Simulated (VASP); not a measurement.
# TiAl14O24 (a cell with a defect) in VASP: notebook

The runs below take TiAl14O24 (a cell with a defect) through single point, with PBE.

Everything below comes from runs of VASP 6.6.1. Logs are shortened: lines on timing, memory, paths and dates and some standing lists are left out, and cuts for length are marked.

### 1 The cell of the first run

The cell holds a defect, 39 atoms: a = 5.181 Å, b = 10.361 Å, c = 10.361 Å, α = 55.29°, β = 55.29°, γ = 55.29°.

### 2 Single point, PBE

INCAR

```
PREC = Accurate ; ENCUT = 520
EDIFF = 1E-6 ; ISMEAR = -1
SIGMA = 0.01 ; LREAL = Auto
LASPH = T ; NELM = 120
ALGO = Normal ; ISIF = 2
LWAVE = F ; LCHARG = F
GGA = PE ; NBANDS = 124
NELECT = 200.0 ; GGA_COMPAT = F
```

KPOINTS

```
Automatic mesh
0
Gamma
  1 1 1
  0.25 0.25 0.25
```

POSCAR

```
TiAl14O24
1.0
    2.4039417600      1.3879164200      4.3742070900
   -4.8078835200      2.7758328500      8.7484141900
    0.0000000000     -5.5516656900      8.7484141900
Ti Al O
1 14 24
Direct
    0.6925248249      0.3484467416      0.3598187642
    0.1452322001      0.0744270840      0.0748282269
    0.3645427941      0.1670459866      0.1715684481
    0.6415431048      0.3292696784      0.8158365528
    0.8442402512      0.4248660324      0.9310589444
    0.1708507356      0.0757408570      0.5706187435
    0.3350444462      0.1733447435      0.6806744016
    0.6550029216      0.8144548136      0.3244674368
    0.8559089615      0.9293543150      0.4212743470
    0.1498567702      0.5761684817      0.0777289366
    0.3369850299      0.6802000032      0.1688627562
    0.6528695063      0.8224280504      0.8227163453
    0.8510179623      0.9241250541      0.9240407785
    0.1462600451      0.5740466920      0.5807481148
    0.3562570911      0.6720710444      0.6752883113
    0.4519100694      0.0260419137      0.3730039813
    0.9683670153      0.1184566774      0.2762499587
    0.1006278516      0.3703370698      0.2015085046
    0.7520700513      0.2205738967      0.0275080759
    0.2849454813      0.2626110505      0.4814940312
    0.5609366567      0.4825876176      0.1177383140
    0.4394127952      0.0265729750      0.8762990501
    0.9396415971      0.1214791648      0.7849760957
    0.0471008024      0.3751970234      0.7240870442
    0.7548337775      0.1945871683      0.5563421540
    0.2530839472      0.2747119525      0.9687611121
    0.5210124735      0.4768201295      0.6364801022
    0.3973537899      0.5522574243      0.3735221581
    0.9459671050      0.6395909582      0.2586695508
    0.0570955605      0.8780342504      0.2178919353
    0.7483572787      0.7232950422      0.0251165148
    0.2454908638      0.7808216908      0.4722956040
    0.5644232848      0.9695485935      0.1217280035
    0.4393013647      0.5295398454      0.8764165473
    0.9301644925      0.6263908546      0.7806455082
    0.0607456086      0.8729127667      0.7210507592
    0.7501395252      0.7210906246      0.5269319464
    0.2519177396      0.7856114980      0.9615926587
    0.5636036819      0.9599457657      0.6280199475
```

Potentials or basis: VASP PAW PBE potentials, release 64 (Ti_sv, Al, O).

Launch:

```sh
$ cat potpaw_PBE.64/Ti_sv/POTCAR potpaw_PBE.64/Al/POTCAR potpaw_PBE.64/O/POTCAR > POTCAR
$ mpirun -np 1 vasp_std > vasp.out
```

OUTCAR:

```text
PREC = Accurate
   ENCUT = 520
   EDIFF = 1E-6
   ISMEAR = -1
   LREAL = Auto
   LASPH = T
   NELM = 120
   ISIF = 2
   GGA = PE
   NELECT = 200.0

 ion  position               nearest neighbor table
   1  0.693  0.348  0.360-  28 1.80  25 1.80  18 1.84  20 2.16  17 2.35  21 2.36   7 2.78  11 2.88
                             3 2.91
   2  0.145  0.074  0.075-  30 1.84  19 1.86  22 1.88  17 1.96  26 1.96  33 2.01   3 2.62   9 2.77
                             5 2.81  13 2.83   3 3.22   7 3.24  11 3.25
   3  0.365  0.167  0.172-  18 1.84  19 1.87  16 1.88  17 1.91  33 1.93  26 1.99   2 2.62   8 2.83
                             4 2.85   1 2.91   2 3.22   6 3.30  10 3.36
   4  0.642  0.329  0.816-  27 1.78  26 1.88  23 1.89  24 1.97  34 2.01  19 2.07   5 2.73  15 2.74
                             7 2.78   3 2.85   5 3.25  13 3.30
   5  0.844  0.425  0.931-  21 1.83  35 1.88  26 1.89  19 1.98  34 1.99  24 2.01   4 2.73  10 2.79
                             2 2.81  14 2.81   4 3.25  12 3.25
   6  0.171  0.076  0.571-  25 1.82  16 1.88  20 1.90  39 1.93  36 1.95  23 2.03   7 2.54   9 2.75
                            13 2.85   3 3.30  15 3.32
   7  0.335  0.173  0.681-  20 1.83  25 1.86  22 1.87  24 1.89  23 1.93  39 2.06   6 2.54   4 2.78
                             1 2.78  12 2.82   2 3.24  14 3.30
   8  0.655  0.814  0.324-  29 1.77  32 1.87  33 1.91  37 1.98  30 2.03  16 2.05   9 2.73  11 2.74
                            15 2.81   3 2.83   9 3.25  13 3.27
   9  0.856  0.929  0.421-  17 1.84  32 1.86  39 1.87  16 1.97  30 1.99  37 2.03   8 2.73   6 2.75
[... 23 lines left out ...]
  26  0.253  0.275  0.969-   4 1.88   5 1.89   2 1.96   3 1.99
  27  0.521  0.477  0.636-   4 1.78  14 1.87  15 1.88
  28  0.397  0.552  0.374-   1 1.80  14 1.84  11 1.85
  29  0.946  0.640  0.259-   8 1.77  10 1.85  11 1.88
  30  0.057  0.878  0.218-   2 1.84  11 1.88   9 1.99   8 2.03
  31  0.748  0.723  0.025-  11 1.92  10 1.92  12 1.96  13 1.96
  32  0.245  0.781  0.472-   9 1.86   8 1.87  15 1.99  14 1.99
  33  0.564  0.970  0.122-  13 1.86   8 1.91   3 1.93   2 2.01
  34  0.439  0.530  0.876-  15 1.87  10 1.90   5 1.99   4 2.01
  35  0.930  0.626  0.781-  12 1.83   5 1.88  14 1.95  15 2.04
  36  0.061  0.873  0.721-  15 1.89   6 1.95  13 1.97  12 1.99
  37  0.750  0.721  0.527-  15 1.87  14 1.90   8 1.98   9 2.03
  38  0.252  0.786  0.962-  12 1.85  13 1.85  11 1.96  10 2.01
  39  0.564  0.960  0.628-  12 1.83   9 1.87   6 1.93   7 2.06

  LATTYP: Found a base centered monoclinic cell.
 ALAT       =    14.1357249055
 B/A-ratio  =     0.6802457681
 C/A-ratio  =     0.3664920511
 COS(beta)  =    -0.1016821385

  Lattice vectors:

 A1 = (   7.2118252800,  -1.3879164300,  -4.3742071000)
 A2 = (   2.4039417600,   6.9395821100,  -4.3742071000)
 A3 = (   2.4039417600,   1.3879164200,   4.3742070900)

Analysis of symmetry for initial positions (statically):
=====================================================================
 Subroutine PRICEL returns:
 Original cell was already a primitive cell.

 Routine SETGRP: Setting up the symmetry group for a
 base centered monoclinic supercell.

 Subroutine GETGRP returns: Found  1 space group operations
 (whereof  1 operations were pure point group operations)
 out of a pool of  4 trial point group operations.

The static configuration has the point symmetry C_1 .

Analysis of symmetry for dynamics (positions and initial velocities):
=====================================================================
 Subroutine PRICEL returns:
 Original cell was already a primitive cell.

 Routine SETGRP: Setting up the symmetry group for a
 base centered monoclinic supercell.

 Subroutine GETGRP returns: Found  1 space group operations
 (whereof  1 operations were pure point group operations)
 out of a pool of  4 trial point group operations.

The dynamic configuration has the point symmetry C_1 .

 Subroutine INISYM returns: Found  1 space group operations
 (whereof  1 operations are pure point group operations),
 and found     1 'primitive' translations

----------------------------------------------------------------------------------------

                                     Primitive cell

  volume of cell :     350.2659

  direct lattice vectors                    reciprocal lattice vectors
     2.403941760  1.387916420  4.374207090     0.207991728  0.120084080  0.076204287
    -4.807883520  2.775832850  8.748414190    -0.103995864  0.060042040  0.038102144
     0.000000000 -5.551665690  8.748414190    -0.000000000 -0.120084080  0.038102144

  length of vectors
     5.180630815 10.361261641 10.361261640     0.251967932  0.125983966  0.125983966

  position of ions in fractional coordinates (direct lattice)
     0.692524825  0.348446742  0.359818764
     0.145232200  0.074427084  0.074828227
     0.364542794  0.167045987  0.171568448
     0.641543105  0.329269678  0.815836553
     0.844240251  0.424866032  0.931058944
[... 53 lines left out ...]
   NGXF,Y,Z  is equivalent  to a cutoff of  25.67, 25.67, 25.67 a.u.
 SYSTEM =  unknown system
   PREC   = accura    normal or accurate (medium, high low for compatibility)
   ISTART =      0    job   : 0-new  1-cont  2-samecut
   ICHARG =      2    charge: 1-file 2-atom 10-const
   ISPIN  =      1    spin polarized calculation?
   LNONCOLLINEAR =      F non collinear calculations
   LSORBIT =      F    spin-orbit coupling
   LASPH  =      T    aspherical Exc in radial PAW
   ENCUT  =  520.0 eV  38.22 Ry    6.18 a.u.   9.63 19.27 19.27*2*pi/ulx,y,z
   NELM   =    120;   NELMIN=  2; NELMDL= -5     # of ELM steps
   EDIFF  = 0.1E-05   stopping-criterion for ELM
   LREAL  =      T    real-space projection
   EDIFFG = 0.1E-04   stopping-criterion for IOM
   NSW    =      0    number of steps for IOM
   IBRION =     -1    ionic relax: 0-MD 1-quasi-New 2-CG
   NFREE  =      0    steps in history (QN), initial steepest desc. (CG)
   ISIF   =      2    stress and relaxation
   ISYM   =      2    0-nonsym 1-usesym 2-fastsym
   POTIM  = 0.5000    time-step for ionic-motion
   TEBEG  =    0.0;   TEEND  =   0.0 temperature during run
   PSTRESS=    0.0 pullay stress
   NELECT =     200.0000    total number of electrons
   NUPDOWN=      -1.0000    fix difference up-down
   EMIN   =  10.00;   EMAX   =-10.00  energy-range for DOS
   EFERMI =   0.00;   METHOD = LEGACY
   ISMEAR =    -1;   SIGMA  =   0.01  broadening in eV -4-tet -1-fermi 0-gaus
   EFERMI_NEDOS =   21; number of points for ismear=-14 and -15
   IALGO  =     38    algorithm
   IMIX   =      4    mixing-type and parameters
     AMIX     =   0.40;   BMIX     =  1.00
     AMIX_MAG =   1.60;   BMIX_MAG =  1.00
  volume/ion in A,a.u.               =       8.98        60.61
  Fermi-wavevector in a.u.,A,eV,Ry     =   1.358164  2.566558 25.097435  1.844609
  Thomas-Fermi vector in A             =   2.485021
   LORBIT       =      0    0 simple, 1 ext, 2 COOP (PROOUT), +10 PAW based schemes
   GGA     = PE    functional components
   LHFCALC =     F    Hartree Fock is set to
   AEXX    =    0.0000 exact exchange contribution
   IVDW    =     0    specifies the selected vdW correction
   LEPSILON=     F    determine dielectric tensor
   LRPA    =     F    only Hartree local field effects (RPA)
 non-spin polarized calculation
  energy-cutoff  :      520.00
  volume of cell :      350.27
 maximum number of plane-waves:      9444
 NGX is ok and might be reduce to    40
   NGX = 19   NGY = 39   NGZ = 39

 number of electron     200.0000000 magnetization

 Free energy of the ion-electron system (eV)
  ---------------------------------------------------
  ext. energy  EPLUGINS =         0.00000000
  ---------------------------------------------------
  free energy    TOTEN  =      -277.32092138 eV

  energy without entropy =     -277.32092138  energy(sigma->0) =     -277.32092138

 E-fermi :   6.5326     XC(G=0): -11.4803

 val. band max:        6.2803220036   @ k =   0.2500   0.2500   0.2500
 cond. band min:       9.2687756008   @ k =   0.2500   0.2500   0.2500
 fundamental gap:      2.9884535972
 Fermi energy:         6.5326137835

 k-point     1 :       0.2500    0.2500    0.2500
  band No.  band energies     occupation
      1     -50.6142      2.00000
      2     -27.0444      2.00000
      3     -26.9980      2.00000
      4     -26.7825      2.00000
      5     -13.5686      2.00000
      6     -12.6417      2.00000
[... 104 lines left out ...]
    111      14.9582      0.00000
    112      15.0608      0.00000
 [bands above 112 left out]

------------------------ aborting loop because EDIFF is reached ----------------------------------------

  FORCE on cell =-STRESS in cart. coord.  units (eV):
  Direction    XX          YY          ZZ          XY          YZ          ZX
  --------------------------------------------------------------------------------------
  -------------------------------------------------------------------------------------
  Total       35.4274599     32.5680973     28.6786531     -0.9885173     -2.1201360      0.1353719
  in kB      162.0513893    148.9721654    131.1811684     -4.5216510     -9.6978722      0.6192147
  external PRESSURE =     147.4015744 kB  Pullay stress =       0.0000000 kB

 VOLUME and BASIS-vectors are now :
 -----------------------------------------------------------------------------
  energy-cutoff  :      520.00
  volume of cell :      350.27
      direct lattice vectors                 reciprocal lattice vectors
     2.403941760  1.387916420  4.374207090     0.207991728  0.120084080  0.076204287
    -4.807883520  2.775832850  8.748414190    -0.103995864  0.060042040  0.038102144
     0.000000000 -5.551665690  8.748414190    -0.000000000 -0.120084080  0.038102144

 POSITION                                       TOTAL-FORCE (eV/Angst)
 -----------------------------------------------------------------------------------
     -0.01050     -0.06920      9.22545        -0.170868     -0.207807     -3.860119
     -0.00871     -0.00725      1.94102         0.009996      0.063331      0.064336
      0.07320      0.01716      4.55693        -0.062329      0.039448      0.184877
     -0.04086     -2.72485     12.82411        -0.007179      0.032736      0.032319
     -0.01320     -2.81784     15.55508        -0.045374      0.088795     -0.017926
      0.04656     -2.72051      6.40196        -0.209908      0.135674      0.095979
[... 31 lines left out ...]
     -3.17153     -2.80807     16.38721         0.060827      0.018869      0.040801
     -3.26044     -0.03967     16.35750        -0.027350     -0.013272      0.066787
 -----------------------------------------------------------------------------------
    total drift:                                0.016152     -0.023529     -0.008387

  FREE ENERGIE OF THE ION-ELECTRON SYSTEM (eV)
  ---------------------------------------------------
  free  energy   TOTEN  =      -277.3209213770 eV

  energy  without entropy=     -277.3209213770  energy(sigma->0) =     -277.32092138
```

Wall time 2.2 min (1 thread of Intel Xeon (Emerald Rapids), shared host); peak memory 0.55 GiB.

Results:

- Free energy: -277.3209 eV
- Largest force: 3.869 eV/Å

Forces in eV/Å, atoms in the order of the input:
```
Ti  -0.171 -0.208 -3.860
Al   0.010  0.063  0.064
Al  -0.062  0.039  0.185
Al  -0.007  0.033  0.032
Al  -0.045  0.089 -0.018
Al  -0.210  0.136  0.096
Al   0.163 -0.055  0.302
Al  -0.008 -0.037  0.005
Al   0.065 -0.123 -0.042
Al  -0.027 -0.416 -0.029
Al  -0.148  0.008  0.158
Al   0.018  0.003 -0.030
Al   0.066  0.011  0.053
Al   0.236  0.165  0.041
Al   0.048 -0.046  0.090
O   -0.054  0.027  0.049
O   -0.213 -0.043  0.183
O   -0.110 -0.415 -0.004
O    0.017  0.003  0.032
O    0.458  0.476  0.712
O    0.221 -0.254  0.166
O    0.008  0.006  0.061
O    0.000  0.172  0.026
O    0.019 -0.026  0.046
O   -0.134  0.278  0.346
O   -0.001 -0.049  0.005
O   -0.117 -0.133  0.298
O    0.259  0.114  0.138
O   -0.040  0.199  0.267
O   -0.088  0.069  0.142
O   -0.021 -0.006  0.021
O   -0.019  0.047  0.024
O   -0.098  0.006  0.021
O   -0.019 -0.158  0.170
O   -0.030 -0.051  0.020
O   -0.041  0.039  0.030
O    0.041  0.031  0.091
O    0.061  0.019  0.041
O   -0.027 -0.013  0.067
```

Caveat: the k points lie up to 1.22 Å⁻¹ apart, too coarse for converged energies, forces and pressures; the cell carries a net charge on a neutralising background, which shifts energy and pressure; the cell is charged against a uniform background, so pressure and absolute levels hang on convention.

### 3 Single point, PBE

INCAR

```
SYSTEM = TiAl14O24
PREC     = Accurate       ! precision mode
ENCUT    = 520            ! plane-wave cutoff, eV
EDIFF    = 1E-6           ! SCF threshold, eV
ISMEAR   = -1             ! smearing method
SIGMA    = 0.01           ! smearing width, eV
LREAL    = Auto         
LASPH    = .True.         ! aspherical terms in the spheres
NELM     = 120            ! most SCF steps
ALGO     = Normal         ! electronic algorithm
ISIF     = 2              ! what is computed and relaxed
LWAVE    = .False.        ! write WAVECAR
LCHARG   = .True.         ! write CHGCAR
GGA      = PE             ! functional
LELF     = .True.         ! ELF
LVHAR    = .True.       
NBANDS   = 124            ! bands
NELECT   = 200.0        
GGA_COMPAT= .False.
```

KPOINTS is that of step 2.

POSCAR

```
TiAl14O24
1.0
    2.4039417600      1.3879164200      4.3742070900
   -4.8078835200      2.7758328500      8.7484141900
    0.0000000000     -5.5516656900      8.7484141900
Ti Al O
1 14 24
Direct
    0.6417157396      0.3339821478      0.3400720675
    0.1482549504      0.0757936969      0.0732232696
    0.3590417048      0.1717719126      0.1732815067
    0.6437630873      0.3276335549      0.8179925805
    0.8455549951      0.4285538438      0.9238729033
    0.1446506869      0.0828349575      0.5693642658
    0.3496315808      0.1706401485      0.6798593705
    0.6516297999      0.8171664459      0.3249250341
    0.8509590378      0.9233984036      0.4265742528
    0.1294905943      0.5654932853      0.0930920536
    0.3341897817      0.6845015605      0.1696727533
    0.6541515103      0.8220971071      0.8221651001
    0.8582337959      0.9223029309      0.9250565213
    0.1792469022      0.5678297118      0.5699604880
    0.3590468762      0.6711407974      0.6787650658
    0.4448294412      0.0264172519      0.3745664954
    0.9545935977      0.1187321637      0.2766317093
    0.0759812744      0.3657616810      0.2100814445
    0.7532149747      0.2207925644      0.0253836763
    0.2828916057      0.2605223149      0.4767213035
    0.5557718838      0.4743362086      0.1211184158
    0.4450804552      0.0266773295      0.8760927893
    0.9433266056      0.1237626116      0.7798338462
    0.0554972927      0.3745773482      0.7207904682
    0.7460417869      0.2061599459      0.5410688186
    0.2500786252      0.2756798173      0.9686432187
    0.5275208705      0.4782194578      0.6386703300
    0.4159230925      0.5418677221      0.3671256208
    0.9476442162      0.6429345661      0.2589219051
    0.0560562168      0.8806419421      0.2186014511
    0.7477028932      0.7221993200      0.0272402425
    0.2492788424      0.7794429303      0.4715562203
    0.5609884968      0.9728340246      0.1219709231
    0.4370255490      0.5289822345      0.8813113887
    0.9333859387      0.6265081972      0.7808045274
    0.0589755849      0.8744200757      0.7208566540
    0.7568038747      0.7205838960      0.5270266867
    0.2559662256      0.7854430922      0.9633522196
    0.5585462057      0.9636203809      0.6280454827
```

Potentials or basis: VASP PAW PBE potentials, release 64 (Ti_sv, Al, O).

Launch:

```sh
$ cat potpaw_PBE.64/Ti_sv/POTCAR potpaw_PBE.64/Al/POTCAR potpaw_PBE.64/O/POTCAR > POTCAR
$ mpirun -np 1 vasp_std > vasp.out
```

It took 2.3 min on 1 thread of Intel Xeon 8481C, shared host; peak memory 0.55 GiB.

The run converged. Its results:

| Item | Value |
| --- | --- |
| Free energy | -278.6508 eV |
| Largest force | 0.050 eV/Å |

Forces on the atoms (eV/Å):
```
Ti   0.016  0.046 -0.007
Al   0.000  0.002 -0.011
Al  -0.001 -0.006  0.010
Al   0.021  0.001 -0.010
Al   0.002 -0.003  0.009
Al  -0.013  0.010  0.000
Al  -0.014 -0.007  0.017
Al  -0.003 -0.012 -0.011
Al   0.003 -0.001  0.011
Al   0.007 -0.016 -0.011
Al   0.012  0.000  0.017
Al   0.000  0.000 -0.008
Al   0.000  0.002  0.013
Al   0.008  0.007 -0.014
Al  -0.009  0.012  0.011
O    0.004 -0.002 -0.005
O    0.010 -0.002 -0.010
O    0.003  0.017  0.008
O    0.001  0.001 -0.008
O   -0.004 -0.028 -0.034
O   -0.006  0.014 -0.008
O    0.000 -0.002 -0.001
O    0.001 -0.013  0.003
O    0.002 -0.005  0.001
O    0.023 -0.022  0.011
O   -0.002  0.003  0.002
O   -0.006 -0.006 -0.005
O   -0.041 -0.009  0.024
O   -0.007  0.009 -0.009
O   -0.001  0.001  0.000
O    0.004  0.003 -0.003
O   -0.009  0.000  0.004
O    0.003  0.000 -0.002
O   -0.012 -0.003  0.009
O    0.004  0.003  0.002
O    0.004  0.008  0.001
O    0.001 -0.004  0.006
O   -0.005  0.003 -0.002
O    0.003  0.001 -0.004
```

Levels at points of the mesh, in eV from the Fermi level:
| k point | band 97 | band 98 | band 99 | band 100 | band 101 | band 102 | band 103 | band 104 |
| --- | --- | --- | --- | --- | --- | --- | --- | --- |
| (0.25, 0.25, 0.25) | -0.93 | -0.85 | -0.55 | -0.28 | 2.89 | 3.15 | 3.32 | 5.51 |

Caveat: the k points lie up to 1.22 Å⁻¹ apart, too coarse for converged energies, forces and pressures; the cell carries a net charge on a neutralising background, which shifts energy and pressure; the cell is charged against a uniform background, so pressure and absolute levels hang on convention.
